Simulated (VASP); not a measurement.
# GaP in VASP: notebook

Runs on GaP. Level: LDA. Tasks: single point.

Program: VASP 6.6.1. These are calculated values, not measurements. Logs are shortened: lines on timing, memory, paths and dates and some standing lists are left out, and cuts for length are marked.

### Step 1. The cell of the first run

It takes space group F-43m (No. 216, cubic). Conventional cell: a = 5.391 Å, b = 5.391 Å, c = 5.391 Å, α = 90.00°, β = 90.00°, γ = 90.00°. Ga (site symmetry -43m) has 4 P at 2.33 Å within 3.1 Å. Within 3.1 Å of P (site symmetry -43m) lie 4 Ga at 2.33 Å.

### Step 2. Single point, LDA

Input file INCAR:

```
SYSTEM = GaP
ALGO = Normal
EDIFF = 1E-6
ENCUT = 500
GGA = CA
GGA_COMPAT = .False.
ISIF = 2
ISMEAR = 0
LASPH = .True.
LCHARG = .False.
LREAL = .False.
LWAVE = .False.
NBANDS = 16
NELM = 120
PREC = Accurate
SIGMA = 0.01
```

Input file KPOINTS:

```
k-points
0
Gamma
  8 8 8
  0 0 0
```

Input file POSCAR:

```
GaP
1.0
    0.0000000000      2.6956666708      2.6956666708
    2.6956666708      0.0000000000      2.6956666708
    2.6956666708      2.6956666708      0.0000000000
Ga P
1 1
Direct
    0.0000000000      0.0000000000      0.0000000000
    0.7500000000      0.7500000000      0.7500000000
```

Potentials or basis: VASP PAW LDA potentials, release 64 (Ga_d, P).

Run with:

```bash
cat potpaw_LDA.64/Ga_d/POTCAR potpaw_LDA.64/P/POTCAR > POTCAR
mpirun -np 1 vasp_std > vasp.out
```

OUTCAR:

```text
SYSTEM = GaP
   EDIFF = 1E-6
   ENCUT = 500
   GGA = CA
   ISIF = 2
   ISMEAR = 0
   LASPH = .True.
   LREAL = .False.
   NELM = 120
   PREC = Accurate

 ion  position               nearest neighbor table
   1  0.000  0.000  0.000-   2 2.33   2 2.33   2 2.33   2 2.33
   2  0.750  0.750  0.750-   1 2.33   1 2.33   1 2.33   1 2.33

  LATTYP: Found a face centered cubic cell.
 ALAT       =     5.3913333416

  Lattice vectors:

 A1 = (   0.0000000000,   2.6956666708,   2.6956666708)
 A2 = (   2.6956666708,   0.0000000000,   2.6956666708)
 A3 = (   2.6956666708,   2.6956666708,   0.0000000000)

Analysis of symmetry for initial positions (statically):
=====================================================================
 Subroutine PRICEL returns:
 Original cell was already a primitive cell.

 Routine SETGRP: Setting up the symmetry group for a
 face centered cubic supercell.

 Subroutine GETGRP returns: Found 24 space group operations
 (whereof 24 operations were pure point group operations)
 out of a pool of 48 trial point group operations.

The static configuration has the point symmetry T_d .

Analysis of symmetry for dynamics (positions and initial velocities):
=====================================================================
 Subroutine PRICEL returns:
 Original cell was already a primitive cell.

 Routine SETGRP: Setting up the symmetry group for a
 face centered cubic supercell.

 Subroutine GETGRP returns: Found 24 space group operations
 (whereof 24 operations were pure point group operations)
 out of a pool of 48 trial point group operations.

The dynamic configuration has the point symmetry T_d .

 Subroutine INISYM returns: Found 24 space group operations
 (whereof 24 operations are pure point group operations),
 and found     1 'primitive' translations

----------------------------------------------------------------------------------------

                                     Primitive cell

  volume of cell :      39.1768

  direct lattice vectors                    reciprocal lattice vectors
     0.000000000  2.695666671  2.695666671    -0.185482873  0.185482873  0.185482873
     2.695666671  0.000000000  2.695666671     0.185482873 -0.185482873  0.185482873
     2.695666671  2.695666671  0.000000000     0.185482873  0.185482873 -0.185482873

  length of vectors
     3.812248365  3.812248365  3.812248365     0.321265761  0.321265761  0.321265761

  position of ions in fractional coordinates (direct lattice)
     0.000000000  0.000000000  0.000000000
     0.750000000  0.750000000  0.750000000

  ion indices of the primitive-cell ions
   primitive index   ion index
                 1           1
                 2           2

----------------------------------------------------------------------------------------

 KPOINTS: k-points

Automatic generation of k-mesh.
 Grid dimensions read from file:
 generate k-points for:    8    8    8

 Generating k-lattice:

  Cartesian coordinates                     Fractional coordinates (reciprocal lattice)
    -0.023185359  0.023185359  0.023185359     0.125000000  0.000000000  0.000000000
     0.023185359 -0.023185359  0.023185359     0.000000000  0.125000000  0.000000000
     0.023185359  0.023185359 -0.023185359     0.000000000  0.000000000  0.125000000

  Length of vectors
     0.040158220  0.040158220  0.040158220

  Shift w.r.t. Gamma in fractional coordinates (k-lattice)
     0.000000000  0.000000000  0.000000000

 Subroutine IBZKPT returns following result:
 ===========================================

 Found     29 irreducible k-points:

 Following reciprocal coordinates:
            Coordinates               Weight
  0.000000  0.000000  0.000000      1.000000
  0.125000  0.000000  0.000000      8.000000
  0.250000  0.000000  0.000000      8.000000
  0.375000  0.000000  0.000000      8.000000
  0.500000  0.000000  0.000000      4.000000
  0.125000  0.125000  0.000000      6.000000
[... 16 lines left out ...]
  0.500000  0.250000  0.125000     48.000000
 -0.375000  0.250000  0.125000     24.000000
 [... further k-points ...]
   k-points           NKPTS =     29   k-points in BZ     NKDIM =     29   number of bands    NBANDS=     16
   number of dos      NEDOS =    301   number of ions     NIONS =      2
   total plane-waves  NPLWV =  21952
   dimension x,y,z NGX =    28 NGY =   28 NGZ =   28
   dimension x,y,z NGXF=    56 NGYF=   56 NGZF=   56
   ions per type =               1   1
   NGX,Y,Z   is equivalent  to a cutoff of  12.21, 12.21, 12.21 a.u.
   NGXF,Y,Z  is equivalent  to a cutoff of  24.42, 24.42, 24.42 a.u.
 SYSTEM =  GaP
   PREC   = accura    normal or accurate (medium, high low for compatibility)
   ISTART =      0    job   : 0-new  1-cont  2-samecut
   ICHARG =      2    charge: 1-file 2-atom 10-const
   ISPIN  =      1    spin polarized calculation?
   LNONCOLLINEAR =      F non collinear calculations
   LSORBIT =      F    spin-orbit coupling
   LASPH  =      T    aspherical Exc in radial PAW
   ENCUT  =  500.0 eV  36.75 Ry    6.06 a.u.   6.95  6.95  6.95*2*pi/ulx,y,z
   NELM   =    120;   NELMIN=  2; NELMDL= -5     # of ELM steps
   EDIFF  = 0.1E-05   stopping-criterion for ELM
   LREAL  =      F    real-space projection
   EDIFFG = 0.1E-04   stopping-criterion for IOM
   NSW    =      0    number of steps for IOM
   IBRION =     -1    ionic relax: 0-MD 1-quasi-New 2-CG
   NFREE  =      0    steps in history (QN), initial steepest desc. (CG)
   ISIF   =      2    stress and relaxation
   ISYM   =      2    0-nonsym 1-usesym 2-fastsym
   POTIM  = 0.5000    time-step for ionic-motion
   TEBEG  =    0.0;   TEEND  =   0.0 temperature during run
   PSTRESS=    0.0 pullay stress
   NELECT =      18.0000    total number of electrons
   NUPDOWN=      -1.0000    fix difference up-down
   EMIN   =  10.00;   EMAX   =-10.00  energy-range for DOS
   EFERMI =   0.00;   METHOD = LEGACY
   ISMEAR =     0;   SIGMA  =   0.01  broadening in eV -4-tet -1-fermi 0-gaus
   EFERMI_NEDOS =   21; number of points for ismear=-14 and -15
   IALGO  =     38    algorithm
   IMIX   =      4    mixing-type and parameters
     AMIX     =   0.40;   BMIX     =  1.00
     AMIX_MAG =   1.60;   BMIX_MAG =  1.00
  volume/ion in A,a.u.               =      19.59       132.19
  Fermi-wavevector in a.u.,A,eV,Ry     =   1.263250  2.387197 21.712202  1.595802
  Thomas-Fermi vector in A             =   2.396617
   LORBIT       =      0    0 simple, 1 ext, 2 COOP (PROOUT), +10 PAW based schemes
   GGA     = CA    functional components
   LHFCALC =     F    Hartree Fock is set to
   AEXX    =    0.0000 exact exchange contribution
   IVDW    =     0    specifies the selected vdW correction
   LEPSILON=     F    determine dielectric tensor
   LRPA    =     F    only Hartree local field effects (RPA)
 non-spin polarized calculation
 Gauss-broadening in eV      SIGMA  =   0.01
  energy-cutoff  :      500.00
  volume of cell :       39.18
 maximum number of plane-waves:      1006
   NGX = 13   NGY = 13   NGZ = 13

 number of electron      17.9999998 magnetization

 Free energy of the ion-electron system (eV)
  ---------------------------------------------------
  ext. energy  EPLUGINS =         0.00000000
  ---------------------------------------------------
  free energy    TOTEN  =       -10.45066280 eV

  energy without entropy =      -10.45066280  energy(sigma->0) =      -10.45066280

 E-fermi :   4.9420     XC(G=0): -10.3107

 val. band max:        4.8483668241   @ k =   0.0000   0.0000   0.0000
 cond. band min:       6.2780162537   @ k =   0.5000   0.5000   0.0000
 fundamental gap:      1.4296494296
 Fermi energy:         4.9420471988

 k-point     1 :       0.0000    0.0000    0.0000
  band No.  band energies     occupation
      1      -9.9175      2.00000
      2      -9.9175      2.00000
      3      -9.9175      2.00000
      4      -9.8092      2.00000
      5      -9.8092      2.00000
      6      -7.9121      2.00000
[... 8 lines left out ...]
     15      14.6924      0.00000
     16      14.6924      0.00000

 k-point     2 :       0.1250    0.0000    0.0000
  band No.  band energies     occupation
      1      -9.9321      2.00000
      2      -9.9123      2.00000
      3      -9.9123      2.00000
      4      -9.8092      2.00000
      5      -9.8092      2.00000
      6      -7.7010      2.00000
[... 8 lines left out ...]
     15      14.0099      0.00000
     16      14.4238      0.00000

 k-point     3 :       0.2500    0.0000    0.0000
  band No.  band energies     occupation
      1      -9.9639      2.00000
      2      -9.9014      2.00000
      3      -9.9014      2.00000
      4      -9.8078      2.00000
      5      -9.8078      2.00000
      6      -7.1006      2.00000
[... 8 lines left out ...]
     15      13.8107      0.00000
     16      14.6121      0.00000

 k-point     4 :       0.3750    0.0000    0.0000
  band No.  band energies     occupation
      1      -9.9926      2.00000
      2      -9.8931      2.00000
      3      -9.8931      2.00000
      4      -9.8037      2.00000
      5      -9.8037      2.00000
      6      -6.2525      2.00000
[... 8 lines left out ...]
     15      15.0517      0.00000
     16      15.0517      0.00000
[... 324 lines left out ...]
 k-point    22 :       0.3750    0.2500    0.1250
  band No.  band energies     occupation
      1      -9.9880      2.00000
      2      -9.8884      2.00000
      3      -9.8840      2.00000
      4      -9.8215      2.00000
      5      -9.7992      2.00000
      6      -6.5891      2.00000
[... 8 lines left out ...]
     15      16.0345      0.00000
     16      17.2617      0.00000

 k-point    23 :       0.5000    0.2500    0.1250
  band No.  band energies     occupation
      1     -10.0038      2.00000
      2      -9.8847      2.00000
      3      -9.8740      2.00000
      4      -9.8192      2.00000
      5      -9.7994      2.00000
      6      -5.7862      2.00000
[... 8 lines left out ...]
     15      16.4114      0.00000
     16      17.7202      0.00000

 k-point    24 :      -0.3750    0.2500    0.1250
  band No.  band energies     occupation
      1     -10.0096      2.00000
      2      -9.8842      2.00000
      3      -9.8705      2.00000
      4      -9.8152      2.00000
      5      -9.8012      2.00000
      6      -5.2878      2.00000
[... 8 lines left out ...]
     15      16.8441      0.00000
     16      17.4330      0.00000

 [... further k-points ...]

------------------------ aborting loop because EDIFF is reached ----------------------------------------

  FORCE on cell =-STRESS in cart. coord.  units (eV):
  Direction    XX          YY          ZZ          XY          YZ          ZX
  --------------------------------------------------------------------------------------
  -------------------------------------------------------------------------------------
  Total        0.0175631      0.0175631      0.0175631      0.0000000      0.0000000     -0.0000000
  in kB        0.7182635      0.7182635      0.7182635      0.0000000      0.0000000     -0.0000000
  external PRESSURE =       0.7182635 kB  Pullay stress =       0.0000000 kB

 VOLUME and BASIS-vectors are now :
 -----------------------------------------------------------------------------
  energy-cutoff  :      500.00
  volume of cell :       39.18
      direct lattice vectors                 reciprocal lattice vectors
     0.000000000  2.695666671  2.695666671    -0.185482873  0.185482873  0.185482873
     2.695666671  0.000000000  2.695666671     0.185482873 -0.185482873  0.185482873
     2.695666671  2.695666671  0.000000000     0.185482873  0.185482873 -0.185482873

 POSITION                                       TOTAL-FORCE (eV/Angst)
 -----------------------------------------------------------------------------------
      0.00000      0.00000      0.00000         0.000000      0.000000     -0.000000
      4.04350      4.04350      4.04350        -0.000000     -0.000000      0.000000
 -----------------------------------------------------------------------------------
    total drift:                               -0.000000     -0.000000     -0.000000

  FREE ENERGIE OF THE ION-ELECTRON SYSTEM (eV)
  ---------------------------------------------------
  free  energy   TOTEN  =       -10.4506627989 eV

  energy  without entropy=      -10.4506627989  energy(sigma->0) =      -10.45066280
```

It took 18 s on 1 thread of AMD EPYC (Zen 3), shared host; peak memory 0.12 GiB.

Results:

```
Free energy            : -10.4507 eV
Pressure               : 0.1 GPa
Band gap on the k mesh : 1.43 eV (least direct gap 1.91 eV)
```

Levels at points of the mesh, in eV from the valence-band top:
```csv
k point,band 6,band 7,band 8,band 9,band 10,band 11,band 12,band 13
"(0.00, 0.00, 0.00)",-12.76,0.00,0.00,0.00,1.91,3.78,3.78,3.78
"(0.50, 0.00, 0.00)",-10.57,-6.90,-1.18,-1.18,1.62,4.62,4.62,8.11
"(0.50, 0.50, 0.00)",-9.60,-7.00,-2.82,-2.82,1.43,1.65,10.70,10.70
```

A k mesh can miss the band edges.

### Step 3. Single point, LDA (equal xy, yz and zx engineering shears of +0.5 %)

Input file INCAR:

```
SYSTEM = GaP
  ALGO = Normal
  EDIFF = 1E-6
  ENCUT = 500
  GGA = CA
  GGA_COMPAT = .FALSE.
  ISIF = 2
  ISMEAR = 0
  LASPH = .TRUE.
  LCHARG = .FALSE.
  LREAL = .FALSE.
  LWAVE = .FALSE.
  NBANDS = 16
  NELM = 120
  PREC = Accurate
  SIGMA = 0.01
```

Input file KPOINTS:

```
k-points
0
G
  8 8 8
  0 0 0
```

Input file POSCAR:

```
GaP
1.0
    0.0134783334      2.7024058375      2.7024058375
    2.7024058375      0.0134783334      2.7024058375
    2.7024058375      2.7024058375      0.0134783334
Ga P
1 1
Direct
   -0.0003532396     -0.0003532396     -0.0003532396
    0.7503532396      0.7503532396      0.7503532396
```

Potentials or basis: VASP PAW LDA potentials, release 64 (Ga_d, P).

Run with:

```bash
cat potpaw_LDA.64/Ga_d/POTCAR potpaw_LDA.64/P/POTCAR > POTCAR
mpirun -np 1 vasp_std > vasp.out
```

Run time: 55 s. Hardware: 1 thread of AMD EPYC (Zen 3), shared host; peak memory 0.13 GiB.

The run converged. Its results:

* Free energy: -10.4500 eV
* Pressure: 0.1 GPa
* Band gap on the k mesh: 1.40 eV (least direct gap 1.89 eV)

Stress tensor (GPa, compression positive):
```
 0.08 -0.36 -0.36
-0.36  0.08 -0.36
-0.36 -0.36  0.08
```

Levels at points of the mesh, in eV from the valence-band top:
| k point | band 6 | band 7 | band 8 | band 9 | band 10 | band 11 | band 12 | band 13 |
| --- | --- | --- | --- | --- | --- | --- | --- | --- |
| (0.00, 0.00, 0.00) | -12.78 | -0.06 | 0.00 | 0.00 | 1.89 | 3.71 | 3.79 | 3.79 |
| (0.50, 0.00, 0.00) | -10.58 | -6.91 | -1.23 | -1.19 | 1.57 | 4.57 | 4.61 | 8.07 |
| (0.50, 0.50, 0.00) | -9.62 | -7.02 | -2.88 | -2.81 | 1.40 | 1.64 | 10.67 | 10.68 |
| (0.50, 0.50, 0.50) | -10.62 | -6.94 | -1.16 | -1.16 | 1.67 | 4.64 | 4.64 | 8.13 |

Caveat: the cell differs from its parent crystal (equal xy, yz and zx engineering shears of +0.5 %). A k mesh can miss the band edges.

### Step 4. Single point, LDA

This run uses another cell than the first one, of 19.88 Å³/atom.

Input file INCAR:

```
ALGO     = Normal         # electronic algorithm
EDIFF    = 1E-6           # SCF threshold, eV
ENCUT    = 500            # plane-wave cutoff, eV
GGA_COMPAT= False        
ISIF     = 2              # what is computed and relaxed
ISMEAR   = 0              # smearing method
LASPH    = True           # aspherical terms in the spheres
LCHARG   = True           # write CHGCAR
LELF     = True           # ELF
LREAL    = False          # projectors in reciprocal space
LVHAR    = True         
LWAVE    = False          # write WAVECAR
NBANDS   = 16             # bands
NELM     = 120            # most SCF steps
PREC     = Accurate       # precision mode
SIGMA    = 0.01           # smearing width, eV
```

Input file KPOINTS:

```
k-points
0
Gamma
  8 8 8
```

Input file POSCAR:

```
GaP
1.0
    0.0000000000      2.7091450042      2.7091450042
    2.7091450042      0.0000000000      2.7091450042
    2.7091450042      2.7091450042      0.0000000000
Ga P
1 1
Direct
    0.0000000000      0.0000000000      0.0000000000
    0.7500000000      0.7500000000      0.7500000000
```

Run with:

```bash
cat potpaw_LDA.64/Ga_d/POTCAR potpaw_LDA.64/P/POTCAR > POTCAR
mpirun -np 1 vasp_std > vasp.out
```

Run time: 18 s. Hardware: 1 thread of Intel Xeon 8481C, shared host; peak memory 0.15 GiB.

Results (log left out):

```
Free energy            : -10.4487 eV
Pressure               : -1.2 GPa
Band gap on the k mesh : 1.46 eV (least direct gap 1.78 eV)
```

Levels at points of the mesh, in eV from the valence-band top:
```
           k point  band 7  band 8  band 9  band 10  band 11  band 12
(0.00, 0.00, 0.00)    0.00    0.00    0.00     1.78     3.79     3.79
(0.50, 0.00, 0.00)   -6.81   -1.16   -1.16     1.57     4.63     4.63
(0.50, 0.50, 0.00)   -6.92   -2.77   -2.77     1.46     1.67    10.59
```

A k mesh can miss the band edges. LDA gaps usually lie below the measured ones, often by a third to a half.

### Step 5. Single point, LDA

This run uses another cell than the first one, of 19.30 Å³/atom.

Input file INCAR:

```
SYSTEM = GaP
ALGO = Normal ; EDIFF = 1E-6
ENCUT = 500 ; GGA = CA
GGA_COMPAT = .False. ; ISIF = 2
ISMEAR = 0 ; LASPH = .True.
LCHARG = .True. ; LELF = .True.
LREAL = .False. ; LVHAR = .True.
LWAVE = .False. ; NBANDS = 16
NELM = 120 ; PREC = Accurate
SIGMA = 0.01
```

Input file KPOINTS:

```
k-points
0
Gamma
  8 8 8
  0 0 0
```

Input file POSCAR:

```
GaP
1.0
    0.0000000000      2.6821883375      2.6821883375
    2.6821883375      0.0000000000      2.6821883375
    2.6821883375      2.6821883375      0.0000000000
Ga P
1 1
Direct
    0.0000000000      0.0000000000      0.0000000000
    0.7500000000      0.7500000000      0.7500000000
```

Run with:

```bash
cat potpaw_LDA.64/Ga_d/POTCAR potpaw_LDA.64/P/POTCAR > POTCAR
mpirun -np 1 vasp_std > vasp.out
```

Run time: 12 s. Hardware: 1 thread of Intel Xeon 8481C, shared host; peak memory 0.14 GiB.

The run converged. Its results:

| Quantity | Value |
| --- | --- |
| Free energy | -10.4476 eV |
| Pressure | 1.5 GPa |
| Band gap on the k mesh | 1.40 eV (least direct gap 2.04 eV) |

Levels at points of the mesh, in eV from the valence-band top:
| k point | band 5 | band 6 | band 7 | band 8 | band 9 | band 10 | band 11 | band 12 | band 13 | band 14 |
| --- | --- | --- | --- | --- | --- | --- | --- | --- | --- | --- |
| (0.00, 0.00, 0.00) | -14.68 | -12.88 | 0.00 | 0.00 | 0.00 | 2.04 | 3.78 | 3.78 | 3.78 | 8.71 |
| (0.50, 0.00, 0.00) | -14.67 | -10.63 | -6.99 | -1.20 | -1.20 | 1.66 | 4.62 | 4.62 | 8.13 | 11.00 |
| (0.50, 0.50, 0.00) | -14.66 | -9.65 | -7.07 | -2.88 | -2.88 | 1.40 | 1.63 | 10.82 | 10.82 | 11.41 |

A k mesh can miss the band edges. As with any semilocal functional, this LDA gap is likely too small.

### Step 6. The runs side by side

```tsv
cell	gap on the mesh (eV)	pressure (GPa)
a = 3.812 Å, angles 60.0°, 2 atoms, atomic positions A	1.43	0.1
a = 3.822 Å, angles 59.7°, 2 atoms, atomic positions B	1.40	0.1
a = 3.831 Å, angles 60.0°, 2 atoms, atomic positions A	1.46	-1.2
a = 3.793 Å, angles 60.0°, 2 atoms, atomic positions A	1.40	1.5
```

Alike in all rows: task single point; level LDA; potentials or basis VASP PAW LDA potentials, release 64 (Ga_d, P); no spin polarisation; k mesh 8 × 8 × 8; cutoff (eV) 500; smearing gaussian 0.01 eV.

Total energies depend on the potentials used, so only differences within one code and one set of settings carry meaning.
